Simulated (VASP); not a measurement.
# GaP (F-43m) in VASP: notebook

Runs on GaP. Level: PBE. Tasks: single point, relaxation of cell and atoms.

All numbers are computed with VASP 6.6.1; they aren't measurements. Logs are shortened: lines on timing, memory, paths and dates and some standing lists are left out, and cuts for length are marked.

## (1) The cell of the first run

Symmetry: F-43m, No. 216, cubic system. The conventional cell has a = 5.667 Å, b = 5.667 Å, c = 5.667 Å, α = 90.00°, β = 90.00°, γ = 90.00°. Within 3.2 Å of Ga (site symmetry -43m) lie 4 P at 2.45 Å. Within 3.2 Å of P (site symmetry -43m) lie 4 Ga at 2.45 Å.

## (2) Single point, PBE (22.74 Å³/atom)

Contents of INCAR:

```
SYSTEM = GaP
PREC = Accurate ; ENCUT = 500
EDIFF = 1E-6 ; ISMEAR = 0
SIGMA = 0.02 ; LREAL = .FALSE.
LASPH = .TRUE. ; NELM = 120
ALGO = Normal ; ISIF = 2
LWAVE = .FALSE. ; LCHARG = .FALSE.
GGA = PE ; NBANDS = 16
GGA_COMPAT = .FALSE.
```

Contents of KPOINTS:

```
regular mesh
0
G
  12 12 12
  0 0 0
```

Contents of POSCAR:

```
GaP
1.0
    0.0000000000      2.8332887530      2.8332887530
    2.8332887530      0.0000000000      2.8332887530
    2.8332887530      2.8332887530      0.0000000000
Ga P
1 1
Direct
    0.0000000000      0.0000000000      0.0000000000
    0.2500000000      0.2500000000      0.2500000000
```

Potentials or basis: VASP PAW PBE potentials, release 64 (Ga_d, P).

The run is started by

```sh
> cat potpaw_PBE.64/Ga_d/POTCAR potpaw_PBE.64/P/POTCAR > POTCAR
> mpirun -np 1 vasp_std > vasp.out
```

OUTCAR:

```text
SYSTEM = GaP
   PREC = Accurate
   ENCUT = 500
   EDIFF = 1E-6
   ISMEAR = 0
   LREAL = .FALSE.
   LASPH = .TRUE.
   NELM = 120
   ISIF = 2
   GGA = PE

 ion  position               nearest neighbor table
   1  0.000  0.000  0.000-   2 2.45   2 2.45   2 2.45   2 2.45
   2  0.250  0.250  0.250-   1 2.45   1 2.45   1 2.45   1 2.45

  LATTYP: Found a face centered cubic cell.
 ALAT       =     5.6665775060

  Lattice vectors:

 A1 = (   0.0000000000,   2.8332887530,   2.8332887530)
 A2 = (   2.8332887530,   0.0000000000,   2.8332887530)
 A3 = (   2.8332887530,   2.8332887530,   0.0000000000)

Analysis of symmetry for initial positions (statically):
=====================================================================
 Subroutine PRICEL returns:
 Original cell was already a primitive cell.

 Routine SETGRP: Setting up the symmetry group for a
 face centered cubic supercell.

 Subroutine GETGRP returns: Found 24 space group operations
 (whereof 24 operations were pure point group operations)
 out of a pool of 48 trial point group operations.

The static configuration has the point symmetry T_d .

Analysis of symmetry for dynamics (positions and initial velocities):
=====================================================================
 Subroutine PRICEL returns:
 Original cell was already a primitive cell.

 Routine SETGRP: Setting up the symmetry group for a
 face centered cubic supercell.

 Subroutine GETGRP returns: Found 24 space group operations
 (whereof 24 operations were pure point group operations)
 out of a pool of 48 trial point group operations.

The dynamic configuration has the point symmetry T_d .

 Subroutine INISYM returns: Found 24 space group operations
 (whereof 24 operations are pure point group operations),
 and found     1 'primitive' translations

----------------------------------------------------------------------------------------

                                     Primitive cell

  volume of cell :      45.4886

  direct lattice vectors                    reciprocal lattice vectors
     0.000000000  2.833288753  2.833288753    -0.176473365  0.176473365  0.176473365
     2.833288753  0.000000000  2.833288753     0.176473365 -0.176473365  0.176473365
     2.833288753  2.833288753  0.000000000     0.176473365  0.176473365 -0.176473365

  length of vectors
     4.006875381  4.006875381  4.006875381     0.305660834  0.305660834  0.305660834

  position of ions in fractional coordinates (direct lattice)
     0.000000000  0.000000000  0.000000000
     0.250000000  0.250000000  0.250000000

  ion indices of the primitive-cell ions
   primitive index   ion index
                 1           1
                 2           2

----------------------------------------------------------------------------------------

 KPOINTS: regular mesh

Automatic generation of k-mesh.
 Grid dimensions read from file:
 generate k-points for:   12   12   12

 Generating k-lattice:

  Cartesian coordinates                     Fractional coordinates (reciprocal lattice)
    -0.014706114  0.014706114  0.014706114     0.083333333  0.000000000  0.000000000
     0.014706114 -0.014706114  0.014706114     0.000000000  0.083333333  0.000000000
     0.014706114  0.014706114 -0.014706114     0.000000000  0.000000000  0.083333333

  Length of vectors
     0.025471736  0.025471736  0.025471736

  Shift w.r.t. Gamma in fractional coordinates (k-lattice)
     0.000000000  0.000000000  0.000000000

 Subroutine IBZKPT returns following result:
 ===========================================

 Found     72 irreducible k-points:

 Following reciprocal coordinates:
            Coordinates               Weight
  0.000000  0.000000  0.000000      1.000000
  0.083333  0.000000  0.000000      8.000000
  0.166667  0.000000  0.000000      8.000000
  0.250000  0.000000  0.000000      8.000000
  0.333333  0.000000  0.000000      8.000000
  0.416667  0.000000  0.000000      8.000000
[... 16 lines left out ...]
  0.500000  0.166667  0.000000     24.000000
 -0.416667  0.166667  0.000000     24.000000
 [... further k-points ...]
   k-points           NKPTS =     72   k-points in BZ     NKDIM =     72   number of bands    NBANDS=     16
   number of dos      NEDOS =    301   number of ions     NIONS =      2
   total plane-waves  NPLWV =  27000
   dimension x,y,z NGX =    30 NGY =   30 NGZ =   30
   dimension x,y,z NGXF=    60 NGYF=   60 NGZF=   60
   ions per type =               1   1
   NGX,Y,Z   is equivalent  to a cutoff of  12.45, 12.45, 12.45 a.u.
   NGXF,Y,Z  is equivalent  to a cutoff of  24.89, 24.89, 24.89 a.u.
 SYSTEM =  GaP
   PREC   = accura    normal or accurate (medium, high low for compatibility)
   ISTART =      0    job   : 0-new  1-cont  2-samecut
   ICHARG =      2    charge: 1-file 2-atom 10-const
   ISPIN  =      1    spin polarized calculation?
   LNONCOLLINEAR =      F non collinear calculations
   LSORBIT =      F    spin-orbit coupling
   LASPH  =      T    aspherical Exc in radial PAW
   ENCUT  =  500.0 eV  36.75 Ry    6.06 a.u.   7.31  7.31  7.31*2*pi/ulx,y,z
   NELM   =    120;   NELMIN=  2; NELMDL= -5     # of ELM steps
   EDIFF  = 0.1E-05   stopping-criterion for ELM
   LREAL  =      F    real-space projection
[... 7 lines left out ...]
   TEBEG  =    0.0;   TEEND  =   0.0 temperature during run
   PSTRESS=    0.0 pullay stress
   NELECT =      18.0000    total number of electrons
   NUPDOWN=      -1.0000    fix difference up-down
   EMIN   =  10.00;   EMAX   =-10.00  energy-range for DOS
   EFERMI =   0.00;   METHOD = LEGACY
   ISMEAR =     0;   SIGMA  =   0.02  broadening in eV -4-tet -1-fermi 0-gaus
   EFERMI_NEDOS =   21; number of points for ismear=-14 and -15
   IALGO  =     38    algorithm
   IMIX   =      4    mixing-type and parameters
     AMIX     =   0.40;   BMIX     =  1.00
     AMIX_MAG =   1.60;   BMIX_MAG =  1.00
  volume/ion in A,a.u.               =      22.74       153.49
  Fermi-wavevector in a.u.,A,eV,Ry     =   1.201890  2.271243 19.654164  1.444540
  Thomas-Fermi vector in A             =   2.337687
   LORBIT       =      0    0 simple, 1 ext, 2 COOP (PROOUT), +10 PAW based schemes
   GGA     = PE    functional components
   LHFCALC =     F    Hartree Fock is set to
   AEXX    =    0.0000 exact exchange contribution
   IVDW    =     0    specifies the selected vdW correction
   LEPSILON=     F    determine dielectric tensor
   LRPA    =     F    only Hartree local field effects (RPA)
 non-spin polarized calculation
 Gauss-broadening in eV      SIGMA  =   0.02
  energy-cutoff  :      500.00
  volume of cell :       45.49
 maximum number of plane-waves:      1185
 NGX is ok and might be reduce to    30

 number of electron      17.9999991 magnetization

 Free energy of the ion-electron system (eV)
  ---------------------------------------------------
  ext. energy  EPLUGINS =         0.00000000
  ---------------------------------------------------
  free energy    TOTEN  =        -9.05941622 eV

  energy without entropy =       -9.05941622  energy(sigma->0) =       -9.05941622

 E-fermi :   3.6782     XC(G=0):  -9.3122

 val. band max:        3.5331282385   @ k =   0.0000   0.0000   0.0000
 cond. band min:       4.4225456877   @ k =   0.0000   0.0000   0.0000
 fundamental gap:      0.8894174492
 Fermi energy:         3.6782232537

 k-point     1 :       0.0000    0.0000    0.0000
  band No.  band energies     occupation
      1     -10.8653      2.00000
      2     -10.8653      2.00000
      3     -10.8653      2.00000
      4     -10.7964      2.00000
      5     -10.7964      2.00000
      6      -8.1422      2.00000
[... 8 lines left out ...]
     15      13.1514      0.00000
     16      13.1514      0.00000

 k-point     2 :       0.0833    0.0000    0.0000
  band No.  band energies     occupation
      1     -10.8689      2.00000
      2     -10.8638      2.00000
      3     -10.8638      2.00000
      4     -10.7965      2.00000
      5     -10.7965      2.00000
      6      -8.0648      2.00000
[... 8 lines left out ...]
     15      12.8303      0.00000
     16      12.8303      0.00000

 k-point     3 :       0.1667    0.0000    0.0000
  band No.  band energies     occupation
      1     -10.8784      2.00000
      2     -10.8600      2.00000
      3     -10.8600      2.00000
      4     -10.7963      2.00000
      5     -10.7963      2.00000
      6      -7.8380      2.00000
[... 8 lines left out ...]
     15      12.4114      0.00000
     16      13.0824      0.00000

 k-point     4 :       0.2500    0.0000    0.0000
  band No.  band energies     occupation
      1     -10.8910      2.00000
      2     -10.8554      2.00000
      3     -10.8554      2.00000
      4     -10.7955      2.00000
      5     -10.7955      2.00000
      6      -7.4812      2.00000
[... 8 lines left out ...]
     15      12.4039      0.00000
     16      13.1384      0.00000

 k-point     5 :       0.3333    0.0000    0.0000
  band No.  band energies     occupation
      1     -10.9032      2.00000
      2     -10.8515      2.00000
      3     -10.8515      2.00000
      4     -10.7940      2.00000
      5     -10.7940      2.00000
      6      -7.0404      2.00000
[... 8 lines left out ...]
     15      12.9738      0.00000
     16      12.9738      0.00000

 k-point     6 :       0.4167    0.0000    0.0000
  band No.  band energies     occupation
      1     -10.9119      2.00000
      2     -10.8491      2.00000
      3     -10.8491      2.00000
      4     -10.7923      2.00000
      5     -10.7923      2.00000
      6      -6.6222      2.00000
[... 8 lines left out ...]
     15      13.9927      0.00000
     16      13.9927      0.00000

 k-point     7 :       0.5000    0.0000    0.0000
  band No.  band energies     occupation
      1     -10.9151      2.00000
      2     -10.8484      2.00000
      3     -10.8484      2.00000
      4     -10.7916      2.00000
      5     -10.7916      2.00000
      6      -6.4334      2.00000
[... 8 lines left out ...]
     15      14.8332      0.00000
     16      14.8332      0.00000

 k-point     8 :       0.0833    0.0833    0.0000
  band No.  band energies     occupation
      1     -10.8716      2.00000
      2     -10.8625      2.00000
      3     -10.8625      2.00000
      4     -10.7975      2.00000
      5     -10.7955      2.00000
      6      -8.0390      2.00000
[... 8 lines left out ...]
     15      12.4305      0.00000
     16      13.2549      0.00000

 k-point     9 :       0.1667    0.0833    0.0000
  band No.  band energies     occupation
      1     -10.8796      2.00000
      2     -10.8594      2.00000
      3     -10.8587      2.00000
      4     -10.7985      2.00000
      5     -10.7945      2.00000
      6      -7.8617      2.00000
[... 8 lines left out ...]
     15      13.1203      0.00000
     16      13.1744      0.00000
[... 172 lines left out ...]
 k-point    19 :       0.1667    0.1667    0.0000
  band No.  band energies     occupation
      1     -10.8878      2.00000
      2     -10.8547      2.00000
      3     -10.8547      2.00000
      4     -10.8009      2.00000
      5     -10.7928      2.00000
      6      -7.7356      2.00000
[... 8 lines left out ...]
     15      13.5613      0.00000
     16      13.7478      0.00000

 k-point    20 :       0.2500    0.1667    0.0000
  band No.  band energies     occupation
      1     -10.8978      2.00000
      2     -10.8503      2.00000
      3     -10.8496      2.00000
      4     -10.8027      2.00000
      5     -10.7912      2.00000
      6      -7.4692      2.00000
[... 8 lines left out ...]
     15      13.6688      0.00000
     16      14.5450      0.00000

 k-point    21 :       0.3333    0.1667    0.0000
  band No.  band energies     occupation
      1     -10.9073      2.00000
      2     -10.8471      2.00000
      3     -10.8450      2.00000
      4     -10.8031      2.00000
      5     -10.7899      2.00000
      6      -7.0886      2.00000
[... 8 lines left out ...]
     15      14.0059      0.00000
     16      14.6925      0.00000

 k-point    22 :       0.4167    0.1667    0.0000
  band No.  band energies     occupation
      1     -10.9146      2.00000
      2     -10.8454      2.00000
      3     -10.8421      2.00000
      4     -10.8015      2.00000
      5     -10.7892      2.00000
      6      -6.6549      2.00000
[... 8 lines left out ...]
     15      14.5744      0.00000
     16      14.7399      0.00000

 k-point    23 :       0.5000    0.1667    0.0000
  band No.  band energies     occupation
      1     -10.9185      2.00000
      2     -10.8449      2.00000
      3     -10.8410      2.00000
      4     -10.7987      2.00000
      5     -10.7900      2.00000
      6      -6.3042      2.00000
[... 8 lines left out ...]
     15      14.8459      0.00000
     16      15.1534      0.00000

 k-point    24 :      -0.4167    0.1667    0.0000
  band No.  band energies     occupation
      1     -10.9181      2.00000
      2     -10.8453      2.00000
      3     -10.8418      2.00000
      4     -10.7959      2.00000
      5     -10.7924      2.00000
      6      -6.2468      2.00000
[... 8 lines left out ...]
     15      13.5954      0.00000
     16      15.0443      0.00000

 [... further k-points ...]

------------------------ aborting loop because EDIFF is reached ----------------------------------------

  FORCE on cell =-STRESS in cart. coord.  units (eV):
  Direction    XX          YY          ZZ          XY          YZ          ZX
  --------------------------------------------------------------------------------------
  -------------------------------------------------------------------------------------
  Total       -1.5507494     -1.5507494     -1.5507494      0.0000000      0.0000000      0.0000000
  in kB      -54.6197496    -54.6197496    -54.6197496      0.0000000      0.0000000      0.0000000
  external PRESSURE =     -54.6197496 kB  Pullay stress =       0.0000000 kB

 VOLUME and BASIS-vectors are now :
 -----------------------------------------------------------------------------
  energy-cutoff  :      500.00
  volume of cell :       45.49
      direct lattice vectors                 reciprocal lattice vectors
     0.000000000  2.833288753  2.833288753    -0.176473365  0.176473365  0.176473365
     2.833288753  0.000000000  2.833288753     0.176473365 -0.176473365  0.176473365
     2.833288753  2.833288753  0.000000000     0.176473365  0.176473365 -0.176473365

 POSITION                                       TOTAL-FORCE (eV/Angst)
 -----------------------------------------------------------------------------------
      0.00000      0.00000      0.00000        -0.000000     -0.000000     -0.000000
      1.41664      1.41664      1.41664         0.000000      0.000000      0.000000
 -----------------------------------------------------------------------------------
    total drift:                                0.000000      0.000000      0.000000

  FREE ENERGIE OF THE ION-ELECTRON SYSTEM (eV)
  ---------------------------------------------------
  free  energy   TOTEN  =        -9.0594162223 eV

  energy  without entropy=       -9.0594162223  energy(sigma->0) =       -9.05941622
```

Run time: 34 s. Hardware: 1 thread of Intel Xeon 8259CL, shared host; peak memory 0.2 GiB.

Results:

- Free energy: -9.0594 eV
- Pressure: -5.5 GPa
- Band gap on the k mesh: 0.89 eV

Caveat: the cell stands under tension.

(Part 1 of 2 ends here.)
